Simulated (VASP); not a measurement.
# CeO3 (ReO3 type) (Pm-3m) in VASP: notebook

CeO3 (ReO3 type) is run at these levels: PBE; tasks: single point.

All numbers are computed with VASP 6.6.1; they aren't measurements. Logs are shortened: lines on timing, memory, paths and dates and some standing lists are left out, and cuts for length are marked.

## (1) The cell of the first run

It takes space group Pm-3m (No. 221, cubic). Conventional cell: a = 4.309 Å, b = 4.309 Å, c = 4.309 Å, α = 90.00°, β = 90.00°, γ = 90.00°. Within 2.9 Å of Ce (site symmetry m-3m) lie 6 O at 2.15 Å. Within 2.9 Å of O (site symmetry 4/mmm) lie 2 Ce at 2.15 Å.

## (2) Single point, PBE

File INCAR:

```
SYSTEM = CeO3
PREC = Accurate
ENCUT = 520
EDIFF = 1E-6
ISMEAR = -1
SIGMA = 0.06122561905347299
LREAL = .FALSE.
LASPH = .TRUE.
NELM = 80
ALGO = Normal
ISIF = 2
LWAVE = .FALSE.
LCHARG = .FALSE.
GGA = PE
NBANDS = 23
```

File KPOINTS:

```
regular mesh
0
G
  9 9 9
  0 0 0
```

File POSCAR:

```
CeO3
1.0
    4.3094797706      0.0000000000      0.0000000000
    0.0000000000      4.3094797706      0.0000000000
    0.0000000000      0.0000000000      4.3094797706
Ce O
1 3
Direct
    0.0000000000      0.0000000000      0.0000000000
    0.5000000000      0.0000000000      0.0000000000
    0.0000000000      0.5000000000      0.0000000000
    0.0000000000      0.0000000000      0.5000000000
```

Potentials or basis: VASP PAW PBE potentials, release 64 (Ce, O).

The run is started by

```bash
> cat potpaw_PBE.64/Ce/POTCAR potpaw_PBE.64/O/POTCAR > POTCAR
> mpirun -np 1 vasp_std > vasp.out
```

OUTCAR:

```text
SYSTEM = CeO3
   PREC = Accurate
   ENCUT = 520
   EDIFF = 1E-6
   ISMEAR = -1
   LREAL = .FALSE.
   LASPH = .TRUE.
   NELM = 80
   ISIF = 2
   GGA = PE

 ion  position               nearest neighbor table
   1  0.000  0.000  0.000-   2 2.15   3 2.15   4 2.15   4 2.15   3 2.15   2 2.15
   2  0.500  0.000  0.000-   1 2.15   1 2.15
   3  0.000  0.500  0.000-   1 2.15   1 2.15
   4  0.000  0.000  0.500-   1 2.15   1 2.15

  LATTYP: Found a simple cubic cell.
 ALAT       =     4.3094797706

  Lattice vectors:

 A1 = (   4.3094797706,   0.0000000000,   0.0000000000)
 A2 = (   0.0000000000,   4.3094797706,   0.0000000000)
 A3 = (   0.0000000000,   0.0000000000,   4.3094797706)

Analysis of symmetry for initial positions (statically):
=====================================================================
 Subroutine PRICEL returns:
 Original cell was already a primitive cell.

 Routine SETGRP: Setting up the symmetry group for a
 simple cubic supercell.

 Subroutine GETGRP returns: Found 48 space group operations
 (whereof 48 operations were pure point group operations)
 out of a pool of 48 trial point group operations.

The static configuration has the point symmetry O_h .

Analysis of symmetry for dynamics (positions and initial velocities):
=====================================================================
 Subroutine PRICEL returns:
 Original cell was already a primitive cell.

 Routine SETGRP: Setting up the symmetry group for a
 simple cubic supercell.

 Subroutine GETGRP returns: Found 48 space group operations
 (whereof 48 operations were pure point group operations)
 out of a pool of 48 trial point group operations.

The dynamic configuration has the point symmetry O_h .

 Subroutine INISYM returns: Found 48 space group operations
 (whereof 48 operations are pure point group operations),
 and found     1 'primitive' translations

----------------------------------------------------------------------------------------

                                     Primitive cell

  volume of cell :      80.0340

  direct lattice vectors                    reciprocal lattice vectors
     4.309479771  0.000000000  0.000000000     0.232046570  0.000000000  0.000000000
     0.000000000  4.309479771  0.000000000     0.000000000  0.232046570  0.000000000
     0.000000000  0.000000000  4.309479771     0.000000000  0.000000000  0.232046570

  length of vectors
     4.309479771  4.309479771  4.309479771     0.232046570  0.232046570  0.232046570

  position of ions in fractional coordinates (direct lattice)
     0.000000000  0.000000000  0.000000000
     0.500000000  0.000000000  0.000000000
     0.000000000  0.500000000  0.000000000
     0.000000000  0.000000000  0.500000000

  ion indices of the primitive-cell ions
   primitive index   ion index
                 1           1
                 2           2
                 3           3
                 4           4

----------------------------------------------------------------------------------------

 KPOINTS: regular mesh

Automatic generation of k-mesh.
 Grid dimensions read from file:
 generate k-points for:    9    9    9

 Generating k-lattice:

  Cartesian coordinates                     Fractional coordinates (reciprocal lattice)
     0.025782952  0.000000000  0.000000000     0.111111111  0.000000000  0.000000000
     0.000000000  0.025782952  0.000000000     0.000000000  0.111111111  0.000000000
     0.000000000  0.000000000  0.025782952     0.000000000  0.000000000  0.111111111

  Length of vectors
     0.025782952  0.025782952  0.025782952

  Shift w.r.t. Gamma in fractional coordinates (k-lattice)
     0.000000000  0.000000000  0.000000000

 Subroutine IBZKPT returns following result:
 ===========================================

 Found     35 irreducible k-points:

 Following reciprocal coordinates:
            Coordinates               Weight
  0.000000  0.000000  0.000000      1.000000
  0.111111  0.000000  0.000000      6.000000
  0.222222  0.000000  0.000000      6.000000
  0.333333  0.000000  0.000000      6.000000
  0.444444  0.000000  0.000000      6.000000
  0.111111  0.111111  0.000000     12.000000
[... 16 lines left out ...]
  0.333333  0.333333  0.111111     24.000000
  0.444444  0.333333  0.111111     48.000000
 [... further k-points ...]
   k-points           NKPTS =     35   k-points in BZ     NKDIM =     35   number of bands    NBANDS=     23
   number of dos      NEDOS =    301   number of ions     NIONS =      4
   total plane-waves  NPLWV =  32768
   dimension x,y,z NGX =    32 NGY =   32 NGZ =   32
   dimension x,y,z NGXF=    64 NGYF=   64 NGZF=   64
   ions per type =               1   3
   NGX,Y,Z   is equivalent  to a cutoff of  12.34, 12.34, 12.34 a.u.
   NGXF,Y,Z  is equivalent  to a cutoff of  24.69, 24.69, 24.69 a.u.
 SYSTEM =  CeO3
   PREC   = accura    normal or accurate (medium, high low for compatibility)
   ISTART =      0    job   : 0-new  1-cont  2-samecut
   ICHARG =      2    charge: 1-file 2-atom 10-const
   ISPIN  =      1    spin polarized calculation?
   LNONCOLLINEAR =      F non collinear calculations
   LSORBIT =      F    spin-orbit coupling
   LASPH  =      T    aspherical Exc in radial PAW
   ENCUT  =  520.0 eV  38.22 Ry    6.18 a.u.   8.01  8.01  8.01*2*pi/ulx,y,z
   NELM   =     80;   NELMIN=  2; NELMDL= -5     # of ELM steps
   EDIFF  = 0.1E-05   stopping-criterion for ELM
   LREAL  =      F    real-space projection
   EDIFFG = 0.1E-04   stopping-criterion for IOM
   NSW    =      0    number of steps for IOM
   IBRION =     -1    ionic relax: 0-MD 1-quasi-New 2-CG
   NFREE  =      0    steps in history (QN), initial steepest desc. (CG)
   ISIF   =      2    stress and relaxation
   ISYM   =      2    0-nonsym 1-usesym 2-fastsym
   POTIM  = 0.5000    time-step for ionic-motion
   TEBEG  =    0.0;   TEEND  =   0.0 temperature during run
   PSTRESS=    0.0 pullay stress
   NELECT =      30.0000    total number of electrons
   NUPDOWN=      -1.0000    fix difference up-down
   EMIN   =  10.00;   EMAX   =-10.00  energy-range for DOS
   EFERMI =   0.00;   METHOD = LEGACY
   ISMEAR =    -1;   SIGMA  =   0.06  broadening in eV -4-tet -1-fermi 0-gaus
   EFERMI_NEDOS =   21; number of points for ismear=-14 and -15
   IALGO  =     38    algorithm
   IMIX   =      4    mixing-type and parameters
     AMIX     =   0.40;   BMIX     =  1.00
     AMIX_MAG =   1.60;   BMIX_MAG =  1.00
  volume/ion in A,a.u.               =      20.01       135.02
  Fermi-wavevector in a.u.,A,eV,Ry     =   1.180385  2.230604 18.957121  1.393309
  Thomas-Fermi vector in A             =   2.316678
   LORBIT       =      0    0 simple, 1 ext, 2 COOP (PROOUT), +10 PAW based schemes
   GGA     = PE    functional components
   LHFCALC =     F    Hartree Fock is set to
   AEXX    =    0.0000 exact exchange contribution
   IVDW    =     0    specifies the selected vdW correction
   LEPSILON=     F    determine dielectric tensor
   LRPA    =     F    only Hartree local field effects (RPA)
 non-spin polarized calculation
  energy-cutoff  :      520.00
  volume of cell :       80.03
 maximum number of plane-waves:      2200
   NGX = 17   NGY = 17   NGZ = 17

 number of electron      29.9999977 magnetization

 Free energy of the ion-electron system (eV)
  ---------------------------------------------------
  ext. energy  EPLUGINS =         0.00000000
  ---------------------------------------------------
  free energy    TOTEN  =       -27.70553538 eV

  energy without entropy =      -27.61000416  energy(sigma->0) =      -27.65776977

 E-fermi :  -0.8172     XC(G=0):  -8.1622

 val. band max:       -0.8300658958   @ k =   0.4444   0.4444   0.0000
 cond. band min:      -0.8165117160   @ k =   0.3333   0.1111   0.1111
 fundamental gap:      0.0135541798
 Fermi energy:        -0.8172287715

 k-point     1 :       0.0000    0.0000    0.0000
  band No.  band energies     occupation
      1     -32.6829      2.00000
      2     -16.8780      2.00000
      3     -16.8780      2.00000
      4     -16.3086      2.00000
      5     -15.8827      2.00000
      6     -15.8827      2.00000
[... 15 lines left out ...]
     22       3.3598      0.00000
     23       3.3598      0.00000

 k-point     2 :       0.1111    0.0000    0.0000
  band No.  band energies     occupation
      1     -32.6785      2.00000
      2     -17.3997      2.00000
      3     -16.8773      2.00000
      4     -16.4757      2.00000
      5     -15.8790      2.00000
      6     -15.8790      2.00000
[... 15 lines left out ...]
     22       3.3436      0.00000
     23       3.3436      0.00000

 k-point     3 :       0.2222    0.0000    0.0000
  band No.  band energies     occupation
      1     -32.6670      2.00000
      2     -18.1258      2.00000
      3     -16.8754      2.00000
      4     -16.4976      2.00000
      5     -15.8696      2.00000
      6     -15.8696      2.00000
[... 15 lines left out ...]
     22       3.3171      0.00000
     23       3.3171      0.00000

 k-point     4 :       0.3333    0.0000    0.0000
  band No.  band energies     occupation
      1     -32.6539      2.00000
      2     -18.6538      2.00000
      3     -16.8731      2.00000
      4     -16.4994      2.00000
      5     -15.8588      2.00000
      6     -15.8588      2.00000
[... 15 lines left out ...]
     22       3.2997      0.00000
     23       3.2997      0.00000

 k-point     5 :       0.4444    0.0000    0.0000
  band No.  band energies     occupation
      1     -32.6452      2.00000
      2     -18.9266      2.00000
      3     -16.8714      2.00000
      4     -16.4986      2.00000
      5     -15.8516      2.00000
      6     -15.8516      2.00000
[... 434 lines left out ...]
 k-point    22 :       0.4444    0.2222    0.1111
  band No.  band energies     occupation
      1     -32.6246      2.00000
      2     -18.9172      2.00000
      3     -18.1041      2.00000
      4     -17.3343      2.00000
      5     -15.0322      2.00000
      6     -13.8431      2.00000
[... 15 lines left out ...]
     22       2.6573      0.00000
     23       3.0053      0.00000

 k-point    23 :       0.3333    0.3333    0.1111
  band No.  band energies     occupation
      1     -32.6200      2.00000
      2     -18.6550      2.00000
      3     -18.6198      2.00000
      4     -17.3362      2.00000
      5     -15.0278      2.00000
      6     -12.7924      2.00000
[... 15 lines left out ...]
     22       2.4390      0.00000
     23       2.9862      0.00000

 k-point    24 :       0.4444    0.3333    0.1111
  band No.  band energies     occupation
      1     -32.6113      2.00000
      2     -18.9112      2.00000
      3     -18.6333      2.00000
      4     -17.3339      2.00000
      5     -15.0217      2.00000
      6     -12.7294      2.00000
[... 15 lines left out ...]
     22       2.4222      0.00000
     23       2.9722      0.00000

 [... further k-points ...]
[... 5 lines left out ...]
  --------------------------------------------------------------------------------------
  -------------------------------------------------------------------------------------
  Total        0.4655147      0.4655147      0.4655147     -0.0000000     -0.0000000      0.0000000
  in kB        9.3190023      9.3190023      9.3190023     -0.0000000     -0.0000000      0.0000000
  external PRESSURE =       9.3190023 kB  Pullay stress =       0.0000000 kB

 VOLUME and BASIS-vectors are now :
 -----------------------------------------------------------------------------
  energy-cutoff  :      520.00
  volume of cell :       80.03
      direct lattice vectors                 reciprocal lattice vectors
     4.309479771  0.000000000  0.000000000     0.232046570  0.000000000  0.000000000
     0.000000000  4.309479771  0.000000000     0.000000000  0.232046570  0.000000000
     0.000000000  0.000000000  4.309479771     0.000000000  0.000000000  0.232046570

 POSITION                                       TOTAL-FORCE (eV/Angst)
 -----------------------------------------------------------------------------------
      0.00000      0.00000      0.00000         0.000000      0.000000      0.000000
      2.15474      0.00000      0.00000         0.000000      0.000000      0.000000
      0.00000      2.15474      0.00000         0.000000      0.000000      0.000000
      0.00000      0.00000      2.15474         0.000000      0.000000      0.000000
 -----------------------------------------------------------------------------------
    total drift:                                0.000000      0.000000     -0.000000

  FREE ENERGIE OF THE ION-ELECTRON SYSTEM (eV)
  ---------------------------------------------------
  free  energy   TOTEN  =       -27.7055353796 eV

  energy  without entropy=      -27.6100041634  energy(sigma->0) =      -27.65776977
```

Wall time 55 s (1 thread of Intel Xeon Platinum 8488C (Sapphire Rapids), shared host); peak memory 0.22 GiB.

Results:

| Quantity | Value |
| --- | --- |
| Free energy | -27.7055 eV |
| Pressure | 0.9 GPa |
| Band gap on the k mesh | zero (band 15 reaches -0.37 eV, above the bottom of band 16 at -1.08 eV) |

Caveat: spin-orbit coupling is left out, which moves the levels of the heavy elements; the run has no spin polarisation; without U or exact exchange the f levels are misplaced, which can close gaps and shift moments and volumes. With open d or f shells a metallic result of PBE can be an artefact of self-interaction; +U or a hybrid may open a gap.

## (3) Single point, PBE

This run uses another cell than the first one, of 20.42 Å³/atom, 1.020 times its volume.

Changes to INCAR since step 2:

```diff
@@ -12,4 +12,6 @@
 LWAVE = .FALSE.
-LCHARG = .FALSE.
+LCHARG = .TRUE.
 GGA = PE
+LELF = .TRUE.
+LVHAR = .TRUE.
 NBANDS = 23
```

File KPOINTS:

```
Automatic mesh
0
G
  9 9 9
  0 0 0
```

File POSCAR:

```
CeO3
1.0
    4.3385987605      0.0000000000      0.0000000000
    0.0000000000      4.3385987605      0.0000000000
    0.0000000000      0.0000000000      4.3385987605
Ce O
1 3
Direct
    0.0000000000      0.0000000000      0.0000000000
    0.5000000000      0.0000000000      0.0000000000
    0.0000000000      0.5000000000      0.0000000000
    0.0000000000      0.0000000000      0.5000000000
```

Potentials or basis: VASP PAW PBE potentials, release 64 (Ce, O).

The run is started by

```bash
> cat potpaw_PBE.64/Ce/POTCAR potpaw_PBE.64/O/POTCAR > POTCAR
> mpirun -np 1 vasp_std > vasp.out
```

It took 62 s on 1 thread of Intel Xeon Platinum 8488C (Sapphire Rapids), shared host; peak memory 0.22 GiB.

Results (log left out):

```
Free energy            : -27.7118 eV
Pressure               : -0.1 GPa
Band gap on the k mesh : zero (band 15 reaches -0.55 eV, above the bottom of band 16 at -1.20 eV)
```

Levels at points of the mesh, in eV from the Fermi level:
| k point | band 11 | band 12 | band 13 | band 14 | band 15 | band 16 | band 17 | band 18 | band 19 | band 20 |
| --- | --- | --- | --- | --- | --- | --- | --- | --- | --- | --- |
| (0.00, 0.00, 0.00) | -0.72 | -0.72 | -0.72 | 0.40 | 0.40 | 0.40 | 2.65 | 3.15 | 3.15 | 3.15 |

Caveat: spin-orbit coupling is left out, which moves the levels of the heavy elements; the run has no spin polarisation; without U or exact exchange the f levels are misplaced, which can close gaps and shift moments and volumes.

## (4) Single point, PBE

This run uses another cell than the first one, of 20.42 Å³/atom, 1.020 times its volume.

File INCAR:

```
PREC = Accurate ; ENCUT = 520
EDIFF = 1E-7 ; ISMEAR = -1
SIGMA = 0.06122561905347299 ; LREAL = F
LASPH = T ; NELM = 100
ALGO = Normal ; ISIF = 2
LWAVE = F ; LCHARG = F
GGA = PE ; NBANDS = 23
```

File KPOINTS:

```
Automatic mesh
0
Gamma
  9 9 9
```

POSCAR is that of step 3.

The run is started by

```bash
> cat potpaw_PBE.64/Ce/POTCAR potpaw_PBE.64/O/POTCAR > POTCAR
> mpirun -np 1 vasp_std > vasp.out
```

Run time: 68 s. Hardware: 1 thread of Intel Xeon Platinum 8488C (Sapphire Rapids), shared host; peak memory 0.22 GiB.

The run converged. Its results:

- Free energy: -27.7118 eV
- Pressure: -0.1 GPa
- Band gap on the k mesh: zero (band 15 reaches -0.55 eV, above the bottom of band 16 at -1.20 eV)

Levels at points of the mesh, in eV from the Fermi level:
```tsv
k point	band 11	band 12	band 13	band 14	band 15	band 16	band 17	band 18	band 19	band 20
(0.00, 0.00, 0.00)	-0.72	-0.72	-0.72	0.40	0.40	0.40	2.65	3.15	3.15	3.15
```

Caveat: spin-orbit coupling is left out, which moves the levels of the heavy elements; the run has no spin polarisation; without U or exact exchange the f levels are misplaced, which can close gaps and shift moments and volumes. With open d or f shells a metallic result of PBE can be an artefact of self-interaction; +U or a hybrid may open a gap.
